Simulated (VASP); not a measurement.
# TiS2 (P-3m1) in VASP: a series of runs

The runs below take TiS2 through single point, with PBE.

Everything below comes from runs of VASP 6.6.1. Logs are shortened: lines on timing, memory, paths and dates and some standing lists are left out, and cuts for length are marked.

## (1) The cell of the first run

Symmetry: P-3m1, No. 164, trigonal system. The conventional cell has a = 3.411 Å, b = 3.411 Å, c = 6.074 Å, α = 90.00°, β = 90.00°, γ = 120.00°. Within 3.2 Å of Ti (site symmetry -3m) lie 6 S at 2.42 Å. S (site symmetry 3m) has 3 Ti at 2.42 Å within 3.2 Å.

## (2) Single point, PBE (uniaxial z strain +5.8%)

INCAR reads:

```
PREC = Accurate ; ENCUT = 500
EDIFF = 1E-6 ; ISMEAR = -1
SIGMA = 0.02 ; LREAL = F
LASPH = T ; NELM = 120
ALGO = Normal ; ISIF = 2
LWAVE = F ; LCHARG = F
GGA = PE ; NBANDS = 19
GGA_COMPAT = F
```

KPOINTS reads:

```
regular mesh
0
Gamma
  12 12 4
```

POSCAR reads:

```
TiS2
1.0
    3.4106015318      0.0000000000      0.0000000000
   -1.7053007659      2.9536675687      0.0000000000
    0.0000000000      0.0000000000      6.0744353407
Ti S
1 2
Direct
    0.0000000000      0.0000000000      0.0000000000
    0.3333333333      0.6666666667      0.2323361297
    0.6666666667      0.3333333333      0.7676638703
```

Potentials or basis: VASP PAW PBE potentials, release 64 (Ti_sv, S).

The run is started by

```
> cat potpaw_PBE.64/Ti_sv/POTCAR potpaw_PBE.64/S/POTCAR > POTCAR
> mpirun -np 1 vasp_std > vasp.out
```

OUTCAR:

```text
PREC = Accurate
   ENCUT = 500
   EDIFF = 1E-6
   ISMEAR = -1
   LREAL = F
   LASPH = T
   NELM = 120
   ISIF = 2
   GGA = PE

 ion  position               nearest neighbor table
   1  0.000  0.000  0.000-   2 2.42   3 2.42   2 2.42   3 2.42   3 2.42   2 2.42
   2  0.333  0.667  0.232-   1 2.42   1 2.42   1 2.42
   3  0.667  0.333  0.768-   1 2.42   1 2.42   1 2.42

  LATTYP: Found a hexagonal cell.
 ALAT       =     3.4106015318
 C/A-ratio  =     1.7810451570

  Lattice vectors:

 A1 = (   3.4106015318,   0.0000000000,   0.0000000000)
 A2 = (  -1.7053007659,   2.9536675687,   0.0000000000)
 A3 = (   0.0000000000,   0.0000000000,   6.0744353407)

Analysis of symmetry for initial positions (statically):
=====================================================================
 Subroutine PRICEL returns:
 Original cell was already a primitive cell.

 Routine SETGRP: Setting up the symmetry group for a
 hexagonal supercell.

 Subroutine GETGRP returns: Found 12 space group operations
 (whereof 12 operations were pure point group operations)
 out of a pool of 24 trial point group operations.

The static configuration has the point symmetry D_3d.

Analysis of symmetry for dynamics (positions and initial velocities):
=====================================================================
 Subroutine PRICEL returns:
 Original cell was already a primitive cell.

 Routine SETGRP: Setting up the symmetry group for a
 hexagonal supercell.

 Subroutine GETGRP returns: Found 12 space group operations
 (whereof 12 operations were pure point group operations)
 out of a pool of 24 trial point group operations.

The dynamic configuration has the point symmetry D_3d.

 Subroutine INISYM returns: Found 12 space group operations
 (whereof 12 operations are pure point group operations),
 and found     1 'primitive' translations

----------------------------------------------------------------------------------------

                                     Primitive cell

  volume of cell :      61.1925

  direct lattice vectors                    reciprocal lattice vectors
     3.410601532  0.000000000  0.000000000     0.293203410  0.169281068  0.000000000
    -1.705300766  2.953667569  0.000000000     0.000000000  0.338562136  0.000000000
     0.000000000  0.000000000  6.074435341     0.000000000  0.000000000  0.164624355

  length of vectors
     3.410601532  3.410601532  6.074435341     0.338562136  0.338562136  0.164624355

  position of ions in fractional coordinates (direct lattice)
     0.000000000  0.000000000  0.000000000
     0.333333333  0.666666667  0.232336130
     0.666666667  0.333333333  0.767663870

  ion indices of the primitive-cell ions
   primitive index   ion index
                 1           1
                 2           2
                 3           3

----------------------------------------------------------------------------------------

 KPOINTS: regular mesh

Automatic generation of k-mesh.
 Grid dimensions read from file:
 generate k-points for:   12   12    4

 Generating k-lattice:

  Cartesian coordinates                     Fractional coordinates (reciprocal lattice)
     0.024433618  0.014106756  0.000000000     0.083333333  0.000000000  0.000000000
     0.000000000  0.028213511  0.000000000     0.000000000  0.083333333  0.000000000
     0.000000000  0.000000000  0.041156089     0.000000000  0.000000000  0.250000000

  Length of vectors
     0.028213511  0.028213511  0.041156089

  Shift w.r.t. Gamma in fractional coordinates (k-lattice)
     0.000000000  0.000000000  0.000000000

 Subroutine IBZKPT returns following result:
 ===========================================

 Found     69 irreducible k-points:

 Following reciprocal coordinates:
            Coordinates               Weight
  0.000000  0.000000  0.000000      1.000000
  0.083333  0.000000  0.000000      6.000000
  0.166667  0.000000  0.000000      6.000000
  0.250000  0.000000  0.000000      6.000000
  0.333333  0.000000  0.000000      6.000000
  0.416667  0.000000  0.000000      6.000000
[... 16 lines left out ...]
  0.166667  0.000000  0.250000      6.000000
  0.000000  0.166667  0.250000      6.000000
 [... further k-points ...]
   k-points           NKPTS =     69   k-points in BZ     NKDIM =     69   number of bands    NBANDS=     19
   number of dos      NEDOS =    301   number of ions     NIONS =      3
   total plane-waves  NPLWV =  37632
   dimension x,y,z NGX =    28 NGY =   28 NGZ =   48
   dimension x,y,z NGXF=    56 NGYF=   56 NGZF=   96
   ions per type =               1   2
   NGX,Y,Z   is equivalent  to a cutoff of  13.65, 13.65, 13.14 a.u.
   NGXF,Y,Z  is equivalent  to a cutoff of  27.30, 27.30, 26.27 a.u.
 SYSTEM =  unknown system
   PREC   = accura    normal or accurate (medium, high low for compatibility)
   ISTART =      0    job   : 0-new  1-cont  2-samecut
   ICHARG =      2    charge: 1-file 2-atom 10-const
   ISPIN  =      1    spin polarized calculation?
   LNONCOLLINEAR =      F non collinear calculations
   LSORBIT =      F    spin-orbit coupling
   LASPH  =      T    aspherical Exc in radial PAW
   ENCUT  =  500.0 eV  36.75 Ry    6.06 a.u.   6.22  6.22 11.08*2*pi/ulx,y,z
   NELM   =    120;   NELMIN=  2; NELMDL= -5     # of ELM steps
   EDIFF  = 0.1E-05   stopping-criterion for ELM
   LREAL  =      F    real-space projection
   EDIFFG = 0.1E-04   stopping-criterion for IOM
   NSW    =      0    number of steps for IOM
   IBRION =     -1    ionic relax: 0-MD 1-quasi-New 2-CG
   NFREE  =      0    steps in history (QN), initial steepest desc. (CG)
   ISIF   =      2    stress and relaxation
   ISYM   =      2    0-nonsym 1-usesym 2-fastsym
   POTIM  = 0.5000    time-step for ionic-motion
   TEBEG  =    0.0;   TEEND  =   0.0 temperature during run
   PSTRESS=    0.0 pullay stress
   NELECT =      24.0000    total number of electrons
   NUPDOWN=      -1.0000    fix difference up-down
   EMIN   =  10.00;   EMAX   =-10.00  energy-range for DOS
   EFERMI =   0.00;   METHOD = LEGACY
   ISMEAR =    -1;   SIGMA  =   0.02  broadening in eV -4-tet -1-fermi 0-gaus
   EFERMI_NEDOS =   21; number of points for ismear=-14 and -15
   IALGO  =     38    algorithm
   IMIX   =      4    mixing-type and parameters
     AMIX     =   0.40;   BMIX     =  1.00
     AMIX_MAG =   1.60;   BMIX_MAG =  1.00
  volume/ion in A,a.u.               =      20.40       137.65
  Fermi-wavevector in a.u.,A,eV,Ry     =   1.198337  2.264529 19.538133  1.436012
  Thomas-Fermi vector in A             =   2.334229
   LORBIT       =      0    0 simple, 1 ext, 2 COOP (PROOUT), +10 PAW based schemes
   GGA     = PE    functional components
   LHFCALC =     F    Hartree Fock is set to
   AEXX    =    0.0000 exact exchange contribution
   IVDW    =     0    specifies the selected vdW correction
   LEPSILON=     F    determine dielectric tensor
   LRPA    =     F    only Hartree local field effects (RPA)
 non-spin polarized calculation
  energy-cutoff  :      500.00
  volume of cell :       61.19
 maximum number of plane-waves:      1571
 NGX is ok and might be reduce to    28

 number of electron      23.9999998 magnetization

 Free energy of the ion-electron system (eV)
  ---------------------------------------------------
  ext. energy  EPLUGINS =         0.00000000
  ---------------------------------------------------
  free energy    TOTEN  =       -19.95756885 eV

  energy without entropy =      -19.95695091  energy(sigma->0) =      -19.95725988

 E-fermi :   4.7371     XC(G=0):  -9.6689

 val. band max:        4.7277990081   @ k =   0.0000   0.0000   0.2500
 cond. band min:       4.7645844559   @ k =   0.0000   0.0000   0.0000
 fundamental gap:      0.0367854478
 Fermi energy:         4.7371066820

 k-point     1 :       0.0000    0.0000    0.0000
  band No.  band energies     occupation
      1     -52.9626      2.00000
      2     -29.1894      2.00000
      3     -29.1390      2.00000
      4     -29.1390      2.00000
      5      -8.9191      2.00000
      6      -7.4582      2.00000
[... 11 lines left out ...]
     18      10.9712      0.00000
     19      11.2656      0.00000

 k-point     2 :       0.0833    0.0000    0.0000
  band No.  band energies     occupation
      1     -52.9618      2.00000
      2     -29.1877      2.00000
      3     -29.1477      2.00000
      4     -29.1410      2.00000
      5      -8.8378      2.00000
      6      -7.4374      2.00000
[... 11 lines left out ...]
     18      11.4439      0.00000
     19      11.5922      0.00000

 k-point     3 :       0.1667    0.0000    0.0000
  band No.  band energies     occupation
      1     -52.9596      2.00000
      2     -29.1831      2.00000
      3     -29.1713      2.00000
      4     -29.1464      2.00000
      5      -8.6051      2.00000
      6      -7.3803      2.00000
[... 11 lines left out ...]
     18      12.1434      0.00000
     19      12.3961      0.00000

 k-point     4 :       0.2500    0.0000    0.0000
  band No.  band energies     occupation
      1     -52.9566      2.00000
      2     -29.2037      2.00000
      3     -29.1765      2.00000
      4     -29.1537      2.00000
      5      -8.2557      2.00000
      6      -7.3025      2.00000
[... 407 lines left out ...]
     18      11.4519      0.00000
     19      12.3234      0.00000

 k-point    23 :       0.1667    0.0000    0.2500
  band No.  band energies     occupation
      1     -52.9596      2.00000
      2     -29.1831      2.00000
      3     -29.1713      2.00000
      4     -29.1464      2.00000
      5      -8.5294      2.00000
      6      -7.4988      2.00000
[... 11 lines left out ...]
     18      12.3780      0.00000
     19      12.5482      0.00000

 k-point    24 :       0.0000    0.1667    0.2500
  band No.  band energies     occupation
      1     -52.9596      2.00000
      2     -29.1831      2.00000
      3     -29.1713      2.00000
      4     -29.1464      2.00000
      5      -8.5347      2.00000
      6      -7.4901      2.00000
[... 11 lines left out ...]
     18      12.1425      0.00000
     19      12.9450      0.00000

 [... further k-points ...]

------------------------ aborting loop because EDIFF is reached ----------------------------------------

  FORCE on cell =-STRESS in cart. coord.  units (eV):
  Direction    XX          YY          ZZ          XY          YZ          ZX
  --------------------------------------------------------------------------------------
  -------------------------------------------------------------------------------------
  Total        0.2253007      0.2253007      0.4667179      0.0000000      0.0000000      0.0000000
  in kB        5.8989479      5.8989479     12.2198693      0.0000000      0.0000000      0.0000000
  external PRESSURE =       8.0059217 kB  Pullay stress =       0.0000000 kB

 VOLUME and BASIS-vectors are now :
 -----------------------------------------------------------------------------
  energy-cutoff  :      500.00
  volume of cell :       61.19
      direct lattice vectors                 reciprocal lattice vectors
     3.410601532  0.000000000  0.000000000     0.293203410  0.169281068  0.000000000
    -1.705300766  2.953667569  0.000000000     0.000000000  0.338562136  0.000000000
     0.000000000  0.000000000  6.074435341     0.000000000  0.000000000  0.164624355

 POSITION                                       TOTAL-FORCE (eV/Angst)
 -----------------------------------------------------------------------------------
      0.00000      0.00000      0.00000        -0.000000      0.000000      0.000000
     -0.00000      1.96911      1.41131         0.000000      0.000000      0.099468
      1.70530      0.98456      4.66312        -0.000000     -0.000000     -0.099468
 -----------------------------------------------------------------------------------
    total drift:                                0.000000      0.000000     -0.000000

  FREE ENERGIE OF THE ION-ELECTRON SYSTEM (eV)
  ---------------------------------------------------
  free  energy   TOTEN  =       -19.9575688514 eV

  energy  without entropy=      -19.9569509147  energy(sigma->0) =      -19.95725988
```

Wall time 3.2 min (1 thread of Intel Xeon 8259CL, shared host); peak memory 0.19 GiB.

Results:

```yaml
Free_energy: -19.9576 eV
Pressure: 0.8 GPa
Largest_force: 0.099 eV/Å
Band_gap_on_the_k_mesh: zero (bands 12 and 13 overlap by 0.06 eV)
```

Forces in eV/Å, atoms in the order of the input:
```
Ti   0.000  0.000  0.000
S    0.000  0.000  0.099
S    0.000  0.000 -0.099
```

Levels at points of the mesh, in eV from the Fermi level:
```tsv
k point	band 10	band 11	band 12	band 13	band 14	band 15
(0.00, 0.00, 0.00)	-0.48	0.03	0.03	0.44	0.44	0.91
(0.50, 0.00, 0.00)	-2.71	-2.36	-1.50	0.17	1.48	1.87
(0.00, 0.00, 0.50)	-2.15	-0.05	-0.05	0.44	0.44	1.40
(0.50, 0.00, 0.50)	-2.79	-1.53	-1.36	-0.03	1.47	1.85
```

Caveat: the cell differs from its parent crystal (uniaxial z strain +5.8%); this functional lacks dispersion, which binds layers or chains, so the pressure and a relaxed spacing across them are unreliable.

## (3) Single point, PBE (biaxial xy strain +5.8%)

INCAR reads:

```
SYSTEM = TiS2
PREC = Accurate ; ENCUT = 500
EDIFF = 1E-6 ; ISMEAR = -1
SIGMA = 0.02 ; LREAL = .FALSE.
LASPH = .TRUE. ; NELM = 120
ALGO = Normal ; ISIF = 2
LWAVE = .FALSE. ; LCHARG = .FALSE.
GGA = PE ; NBANDS = 19
GGA_COMPAT = .FALSE.
```

KPOINTS reads:

```
regular mesh
0
G
  12 12 4
  0 0 0
```

POSCAR reads:

```
TiS2
1.0
    3.6084164206      0.0000000001      0.0000000000
   -1.8042082104      3.1249802877      0.0000000000
    0.0000000000      0.0000000000      5.7387202085
Ti S
1 2
Direct
    0.0000000000      0.0000000000      0.0000000000
    0.3333333333      0.6666666667      0.2313471938
    0.6666666667      0.3333333333      0.7686528062
```

Potentials or basis: VASP PAW PBE potentials, release 64 (Ti_sv, S).

The run is started by

```
> cat potpaw_PBE.64/Ti_sv/POTCAR potpaw_PBE.64/S/POTCAR > POTCAR
> mpirun -np 1 vasp_std > vasp.out
```

Wall time 2.5 min (1 thread of Intel Xeon 8259CL, shared host); peak memory 0.19 GiB.

It converged, with:

```yaml
Free_energy: -19.7842 eV
Pressure: -4.2 GPa
Largest_force: 0.044 eV/Å
Band_gap_on_the_k_mesh: 0.20 eV (least direct gap 0.27 eV)
```

Forces in eV/Å, atoms in the order of the input:
```
Ti   0.000  0.000  0.000
S    0.000  0.000  0.044
S    0.000  0.000 -0.044
```

Stress tensor (GPa, compression positive):
```
-6.83  0.00  0.00
 0.00 -6.83  0.00
 0.00  0.00  1.15
```

Levels at points of the mesh, in eV from the valence-band top:
| k point | band 9 | band 10 | band 11 | band 12 | band 13 | band 14 | band 15 | band 16 |
| --- | --- | --- | --- | --- | --- | --- | --- | --- |
| (0.00, 0.00, 0.00) | -3.11 | -0.31 | -0.31 | 0.00 | 0.27 | 0.27 | 1.07 | 3.29 |
| (0.50, 0.00, 0.00) | -2.71 | -2.55 | -2.18 | -1.88 | 0.34 | 1.05 | 1.25 | 3.27 |
| (0.00, 0.00, 0.50) | -3.08 | -1.78 | -0.43 | -0.43 | 0.26 | 0.26 | 1.36 | 3.48 |
| (0.50, 0.00, 0.50) | -2.83 | -2.39 | -1.67 | -1.16 | 0.20 | 1.05 | 1.24 | 3.13 |

Caveat: the cell differs from its parent crystal (biaxial xy strain +5.8%); the stress differs along the axes, from -7 to 1 GPa; this functional lacks dispersion, which binds layers or chains, so the pressure and a relaxed spacing across them are unreliable. A k mesh can miss the band edges.

The gap in the log of VASP goes by the Fermi energy; the results here count the filled bands.